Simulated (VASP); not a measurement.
A run of VASP 6.6.1:

Contents of POSCAR:

```
CsH
1.0
    3.8184085400      0.0000000000      0.0000000000
    0.0000000000      3.8184085400      0.0000000000
    0.0000000000      0.0000000000      3.8184085400
Cs H
1 1
Direct
    0.0026188921      0.0026188921      0.0026188921
    0.5000000000      0.5000000000      0.5000000000
```

The input INCAR.step1:

```
  ALGO = Normal
  EDIFF = 1E-5
  ENCUT = 550
  GGA = PE
  GGA_COMPAT = F
  ISMEAR = 0
  LASPH = T
  LCHARG = F
  LREAL = F
  LWAVE = T
  NBANDS = 12
  NELM = 120
  PREC = Accurate
  SIGMA = 0.01
```

The input INCAR.step2:

```
  ALGO = Normal
  EDIFF = 1E-6
  ENCUT = 550
  GGA_COMPAT = F
  ISIF = 2
  ISMEAR = 0
  ISTART = 1
  LASPH = T
  LCHARG = F
  LMIXTAU = T
  LREAL = F
  LWAVE = F
  METAGGA = R2SCAN
  NBANDS = 12
  NELM = 120
  PREC = Accurate
  SIGMA = 0.01
```

KPOINTS

```
k-points
0
Gamma
  6 6 6
```

Potentials or basis: VASP PAW PBE potentials, release 64 (Cs_sv, H).

The run is started by

```console
$ cat potpaw_PBE.64/Cs_sv/POTCAR potpaw_PBE.64/H/POTCAR > POTCAR
$ cp INCAR.step1 INCAR
$ mpirun -np 1 vasp_std > vasp.out
$ cp INCAR.step2 INCAR
$ mpirun -np 1 vasp_std > vasp.out
```

Hardware: 1 thread of Intel(R) Xeon(R) Processor (Emerald Rapids), on a shared host.

Problem. Estimate the wall time of this run.

Solution. Run time: 76 s on 1 thread of Intel(R) Xeon(R) Processor (Emerald Rapids), with other jobs on the host, peak memory 0.18 GiB. Counts: k points 32.
